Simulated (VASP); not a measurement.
# Hf4Br (Cmmm) in VASP: notebook, part 2 of 2

VASP 6.6.1.

### Step 3. Single point, PBE

This run uses another cell than the first one, of 23.35 Å³/atom.

INCAR

```
SYSTEM = Hf4Br
PREC = Accurate
ENCUT = 520
EDIFF = 1E-7
ISMEAR = 0
SIGMA = 0.1
LREAL = .FALSE.
LASPH = .TRUE.
NELM = 100
ALGO = Normal
ISIF = 2
LWAVE = .FALSE.
LCHARG = .TRUE.
GGA = PE
LELF = .TRUE.
LVHAR = .TRUE.
NBANDS = 32
```

KPOINTS

```
regular mesh
0
G
  4 4 6
  0 0 0
```

POSCAR

```
Hf4Br
1.0
    4.1498556783     -4.2548590212      0.0000000000
    4.1498556783      4.2548590212      0.0000000000
    0.0000000000      0.0000000000      3.3066385777
Hf Br
4 1
Direct
    0.7325152900      0.2674847100      0.5000000000
    0.2674847100      0.7325152900      0.5000000000
    0.3125215000      0.3125215000      0.0000000000
    0.6874785000      0.6874785000      0.0000000000
    0.0000000000      0.0000000000      0.0000000000
```

Potentials or basis: VASP PAW PBE potentials, release 64 (Hf_pv, Br).

Command:

```sh
$ cat potpaw_PBE.64/Hf_pv/POTCAR potpaw_PBE.64/Br/POTCAR > POTCAR
$ mpirun -np 1 vasp_std > vasp.out
```

OUTCAR:

```text
SYSTEM = Hf4Br
   PREC = Accurate
   ENCUT = 520
   EDIFF = 1E-7
   ISMEAR = 0
   LREAL = .FALSE.
   LASPH = .TRUE.
   NELM = 100
   ISIF = 2
   GGA = PE

 ion  position               nearest neighbor table
   1  0.733  0.267  0.500-   5 2.81   5 2.81   3 3.01   3 3.01   4 3.01   4 3.01   3 3.83   3 3.83
                             4 3.83   4 3.83
   2  0.267  0.733  0.500-   5 2.81   5 2.81   3 3.01   3 3.01   4 3.01   4 3.01   3 3.83   3 3.83
                             4 3.83   4 3.83
   3  0.313  0.313  0.000-   5 2.59   2 3.01   1 3.01   1 3.01   2 3.01   4 3.11   2 3.83   2 3.83
                             1 3.83   1 3.83
   4  0.687  0.687  0.000-   5 2.59   2 3.01   1 3.01   1 3.01   2 3.01   3 3.11   1 3.83   1 3.83
                             2 3.83   2 3.83
   5  0.000  0.000  0.000-   3 2.59   4 2.59   1 2.81   2 2.81   1 2.81   2 2.81

  LATTYP: Found a base centered orthorhombic cell.
 ALAT       =     8.2997113566
 B/A-ratio  =     1.0253028903
 C/A-ratio  =     0.3984040451

  Lattice vectors:

 A1 = (   4.1498556783,  -4.2548590212,   0.0000000000)
 A2 = (   4.1498556783,   4.2548590212,   0.0000000000)
[... 184 lines left out ...]

 val. band max:        5.0704709399   @ k =   0.5000  -0.0000   0.1667
 cond. band min:       5.1058250376   @ k =   0.2500   0.2500   0.1667
 fundamental gap:      0.0353540976
 Fermi energy:         5.1029281941

 k-point     1 :       0.0000    0.0000    0.0000
  band No.  band energies     occupation
      1     -26.3643      2.00000
      2     -26.2342      2.00000
      3     -26.0877      2.00000
      4     -25.9868      2.00000
      5     -25.8806      2.00000
      6     -25.8132      2.00000
[... 829 lines left out ...]
     31       8.4969      0.00000
     32       8.5330      0.00000

 [... further k-points ...]

------------------------ aborting loop because EDIFF is reached ----------------------------------------

  FORCE on cell =-STRESS in cart. coord.  units (eV):
  Direction    XX          YY          ZZ          XY          YZ          ZX
  --------------------------------------------------------------------------------------
  -------------------------------------------------------------------------------------
  Total       -0.2806742     -0.3385751     -0.3430646      0.0000000      0.0000000      0.0000000
  in kB       -3.8510409     -4.6454818     -4.7070801      0.0000000      0.0000000      0.0000000
  external PRESSURE =      -4.4012009 kB  Pullay stress =       0.0000000 kB

 VOLUME and BASIS-vectors are now :
 -----------------------------------------------------------------------------
  energy-cutoff  :      520.00
  volume of cell :      116.77
      direct lattice vectors                 reciprocal lattice vectors
     4.149855678 -4.254859021  0.000000000     0.120486118 -0.117512707  0.000000000
     4.149855678  4.254859021  0.000000000     0.120486118  0.117512707  0.000000000
     0.000000000  0.000000000  3.306638578     0.000000000  0.000000000  0.302421924

 POSITION                                       TOTAL-FORCE (eV/Angst)
 -----------------------------------------------------------------------------------
      4.14986     -1.97864      1.65332        -0.000000      0.027199      0.000000
      4.14986      1.97864      1.65332        -0.000000     -0.027199      0.000000
      2.59384      0.00000      0.00000         0.029952     -0.000000     -0.000000
      5.70587      0.00000      0.00000        -0.029952     -0.000000      0.000000
      0.00000      0.00000      0.00000        -0.000000     -0.000000      0.000000
 -----------------------------------------------------------------------------------
    total drift:                                0.000000     -0.000000      0.000000

  FREE ENERGIE OF THE ION-ELECTRON SYSTEM (eV)
  ---------------------------------------------------
  free  energy   TOTEN  =       -40.8938582629 eV

  energy  without entropy=      -40.8702975849  energy(sigma->0) =      -40.88207792
```

stdout:

```text
POSCAR found type information on POSCAR HfBr
 POSCAR found :  2 types and       5 ions
 scaLAPACK will be used
 LDA part: xc-table for (Slater+PW92), standard interpolation
 POSCAR, INCAR and KPOINTS ok, starting setup
 FFT: planning ... GRIDC
 FFT: planning ... GRID_SOFT
 FFT: planning ... GRID
 WAVECAR not read
 entering main loop
```

Wall time 4.1 min (1 thread of Oxide Virtual Turin-like, shared host); peak memory 0.25 GiB.

What came out:

- Free energy: -40.8939 eV
- Pressure: -0.4 GPa
- Largest force: 0.030 eV/Å
- Band gap on the k mesh: zero (an odd number of electrons rules out a gap without spin polarisation)

Forces on the atoms (eV/Å):
```
Hf   0.000  0.027  0.000
Hf   0.000 -0.027  0.000
Hf   0.030  0.000  0.000
Hf  -0.030  0.000  0.000
Br   0.000  0.000  0.000
```

Levels at points of the mesh, in eV from the Fermi level:
| k point | band 21 | band 22 | band 23 | band 24 | band 25 | band 26 | band 27 | band 28 |
| --- | --- | --- | --- | --- | --- | --- | --- | --- |
| (0.00, 0.00, 0.00) | -1.87 | -1.60 | 0.84 | 0.95 | 1.01 | 1.02 | 1.23 | 1.37 |
| (0.50, 0.00, 0.00) | -1.72 | -1.65 | 0.45 | 0.48 | 0.73 | 1.19 | 1.41 | 1.50 |
| (0.50, 0.50, 0.00) | -1.51 | -0.88 | -0.38 | -0.23 | 0.98 | 0.99 | 1.17 | 1.25 |
| (0.00, 0.00, 0.50) | -1.08 | -1.07 | -0.97 | -0.55 | -0.46 | -0.25 | 0.65 | 0.75 |
| (0.50, 0.00, 0.50) | -1.51 | -1.09 | -1.07 | -0.59 | 0.25 | 1.20 | 1.51 | 1.53 |
| (0.50, 0.50, 0.50) | -1.60 | -1.26 | -0.91 | -0.68 | 0.90 | 1.22 | 1.32 | 2.09 |

Caveat: spin-orbit coupling is left out, which moves the levels of the heavy elements.

### Step 4. Single point, PBE

This run uses another cell than the first one, of 23.33 Å³/atom.

INCAR

```
SYSTEM = Hf4Br
ALGO     = Normal         ! electronic algorithm
EDIFF    = 1E-6           ! SCF threshold, eV
ENCUT    = 520            ! plane-wave cutoff, eV
GGA      = PE             ! functional
ISIF     = 2              ! what is computed and relaxed
ISMEAR   = 0              ! smearing method
LASPH    = .True.         ! aspherical terms in the spheres
LCHARG   = .False.        ! write CHGCAR
LREAL    = .False.        ! projectors in reciprocal space
LWAVE    = .False.        ! write WAVECAR
NBANDS   = 32             ! bands
NELM     = 100            ! most SCF steps
PREC     = Accurate       ! precision mode
SIGMA    = 0.1            ! smearing width, eV
```

KPOINTS

```
k-points
0
Gamma
  6 6 12
  0 0 0
```

POSCAR

```
Hf4Br
1.0
    4.1332273635     -4.2630701978      0.0000000000
    4.1332273635      4.2630701978      0.0000000000
    0.0000000000      0.0000000000      3.3094687502
Hf Br
4 1
Direct
    0.7332440273      0.2667559727      0.5000000000
    0.2667559727      0.7332440273      0.5000000000
    0.3134697197      0.3134697197      0.0000000000
    0.6865302803      0.6865302803      0.0000000000
    0.0000000000      0.0000000000      0.0000000000
```

Command:

```sh
$ cat potpaw_PBE.64/Hf_pv/POTCAR potpaw_PBE.64/Br/POTCAR > POTCAR
$ mpirun -np 1 vasp_std > vasp.out
```

Run time: 11 min. Hardware: 1 thread of Oxide Virtual Turin-like, shared host; peak memory 0.4 GiB.

The run converged. Its results:

```yaml
Free_energy: -40.9062 eV
Pressure: -0.5 GPa
Largest_force: 0.029 eV/Å
Band_gap_on_the_k_mesh: zero (an odd number of electrons rules out a gap without spin polarisation)
```

Forces in eV/Å, atoms in the order of the input:
```
Hf   0.000  0.020  0.000
Hf   0.000 -0.020  0.000
Hf   0.029  0.000  0.000
Hf  -0.029  0.000  0.000
Br   0.000  0.000  0.000
```

Levels at points of the mesh, in eV from the Fermi level:
```
           k point  band 21  band 22  band 23  band 24  band 25  band 26  band 27  band 28
(0.00, 0.00, 0.00)    -1.84    -1.55     0.88     0.94     1.02     1.04     1.22     1.37
(0.50, 0.00, 0.00)    -1.69    -1.60     0.45     0.48     0.75     1.22     1.47     1.53
(0.50, 0.50, 0.00)    -1.50    -0.84    -0.32    -0.22     0.98     1.03     1.15     1.32
(0.00, 0.00, 0.50)    -1.08    -1.07    -0.93    -0.51    -0.45    -0.21     0.74     0.78
(0.50, 0.00, 0.50)    -1.48    -1.08    -1.07    -0.55     0.30     1.22     1.57     1.57
(0.50, 0.50, 0.50)    -1.54    -1.24    -0.85    -0.69     0.94     1.23     1.30     2.12
```

Caveat: spin-orbit coupling is left out, which moves the levels of the heavy elements.

### Step 5. Relaxation of cell and atoms, PBE

INCAR

```
PREC = Accurate ; ENCUT = 600
EDIFF = 1E-6 ; ISMEAR = 0
SIGMA = 0.1 ; LREAL = False
LASPH = True ; NELM = 60
ALGO = Normal ; ISIF = 3
LWAVE = False ; LCHARG = False
GGA = PE ; IBRION = 2
NSW = 90 ; EDIFFG = -0.04
```

KPOINTS

```
regular mesh
0
Gamma
  4 4 6
```

POSCAR

```
Hf4Br
1.0
    3.7839036000     -3.9733614000      0.0000000000
    3.7839036000      3.9733614000      0.0000000000
    0.0000000000      0.0000000000      3.3978299300
Hf Br
4 1
Direct
    0.8105999900      0.1894000100      0.5000000000
    0.1894000100      0.8105999900      0.5000000000
    0.2852000000      0.2852000000      0.0000000000
    0.7148000000      0.7148000000      0.0000000000
    0.0000000000      0.0000000000      0.0000000000
```

Command:

```sh
$ cat potpaw_PBE.64/Hf_pv/POTCAR potpaw_PBE.64/Br/POTCAR > POTCAR
$ mpirun -np 1 vasp_std > vasp.out
```

It took 40 min on 1 thread of Oxide Virtual Turin-like, shared host; peak memory 0.28 GiB.

The run converged. Its results:

```yaml
Free_energy: -40.8935 eV
Relaxed_volume: 23.23 Å³/atom
Relaxed_cell: a = 5.929 Å, b = 5.929 Å, c = 3.304 Å, α = 90.00°, β = 90.00°, γ = 91.12°
Space_group_after_relaxing_to_0.1_Å: Cmmm (No. 65)
Energy_gained_by_relaxing: 1435.3 meV/atom
Ionic_steps: 21
Pressure_after_relaxing: 0.0 GPa
Largest_force_after_relaxing: 0.027 eV/Å
Band_gap_on_the_k_mesh: zero (an odd number of electrons rules out a gap without spin polarisation)
```

Forces in eV/Å, atoms in the order of the input:
```
Hf   0.000  0.027  0.000
Hf   0.000 -0.027  0.000
Hf   0.024  0.000  0.000
Hf  -0.024  0.000  0.000
Br   0.000  0.000  0.000
```

Stress tensor (GPa, compression positive):
```
-0.11  0.00  0.00
 0.00  0.09  0.00
 0.00  0.00  0.05
```

Step by step:
```tsv
step	energy change (eV)	largest force (eV/Å)	pressure (GPa)	volume (Å³)
1	0.0000	9.7163	39.86	102.17
2	-0.6377	1.7115	-14.63	196.08
3	-5.1090	2.2779	-10.88	134.78
4	-5.2533	2.5732	-9.09	130.86
5	-5.3254	3.2401	-4.82	124.22
6	-5.3330	3.0998	-5.75	125.43
7	-6.3417	2.0022	0.18	115.46
8	-6.4567	1.4126	4.58	111.12
9	-6.9041	0.9317	0.42	115.51
10	-7.0200	0.7306	-1.69	120.59
11	-7.0279	0.7675	-1.44	119.49
12	-7.1395	0.4543	0.73	116.14
13	-7.1500	0.4050	1.71	114.88
14	-7.1440	0.4213	-1.66	118.11
15	-7.1702	0.1475	0.06	116.37
16	-7.1702	0.1525	0.09	116.34
17	-7.1727	0.1098	-0.04	116.43
18	-7.1747	0.0399	-0.25	116.57
19	-7.1757	0.0265	0.34	115.82
20	-7.1758	0.0291	0.22	115.98
21	-7.1765	0.0269	0.01	116.15
```

Final structure:
```xyz
5
Lattice="4.1515 -4.2335 0.0000 4.1515 4.2335 0.0000 0.0000 0.0000 3.3043" Properties=species:S:1:pos:R:3 pbc="T T T"
Hf    4.1515   -1.9685    1.6521
Hf    4.1515    1.9685    1.6521
Hf    2.5916    0.0000    3.3043
Hf    5.7115    0.0000    0.0000
Br    0.0000    0.0000    0.0000
```

Levels at points of the mesh, in eV from the Fermi level:
```
           k point  band 20  band 21  band 22  band 23  band 24  band 25  band 26  band 27  band 28
(0.00, 0.00, 0.00)    -1.90    -1.85    -1.60     0.85     0.96     1.00     1.04     1.26     1.38
(0.50, 0.00, 0.00)    -2.08    -1.73    -1.66     0.44     0.49     0.75     1.21     1.50     1.68
(0.50, 0.50, 0.00)    -2.30    -1.51    -0.89    -0.39    -0.22     0.98     0.99     1.24     1.37
(0.00, 0.00, 0.50)    -1.21    -1.09    -1.06    -0.97    -0.56    -0.43    -0.25     0.63     0.77
(0.50, 0.00, 0.50)    -1.74    -1.52    -1.09    -1.06    -0.59     0.23     1.21     1.51     1.55
(0.50, 0.50, 0.50)    -2.07    -1.63    -1.25    -0.94    -0.65     0.89     1.24     1.36     2.11
```

Caveat: spin-orbit coupling is left out, which moves the levels of the heavy elements.

### Step 6. The runs side by side

```tsv
task	cell	k mesh	cutoff (eV)	gap on the mesh (eV)	pressure (GPa)	largest force (eV/Å)
single point	a = 5.487, b = 5.487, c = 3.398 Å, angles 90.0, 90.0, 92.8°, 5 atoms, atomic positions A	4 × 4 × 6	520	none	39.9	9.72
single point	a = 5.943, b = 5.943, c = 3.307 Å, angles 90.0, 90.0, 91.4°, 5 atoms, atomic positions B	4 × 4 × 6	520	none	-0.4	0.03
single point	a = 5.938, b = 5.938, c = 3.309 Å, angles 90.0, 90.0, 91.8°, 5 atoms, atomic positions C	6 × 6 × 12	520	none	-0.5	0.03
relaxation of cell and atoms	relaxed from a = 5.487, b = 5.487, c = 3.398 Å, angles 90.0, 90.0, 92.8°, 5 atoms, atomic positions A	4 × 4 × 6	600	none	0.0	0.03
```

Alike in all rows: level PBE; potentials or basis VASP PAW PBE potentials, release 64 (Hf_pv, Br); no spin polarisation; smearing gaussian 0.1 eV.

Caveats: spin-orbit coupling is left out, which moves the levels of the heavy elements; the stress differs along the axes, from 24 to 55 GPa (at least some runs); forces of over 1 eV/Å act on the atoms, so gaps and moduli don't describe the material at rest (at least some runs).

Absolute energies hang on the potentials; compare differences alone.

The gap in the log of VASP goes by the Fermi energy; the results here count the filled bands.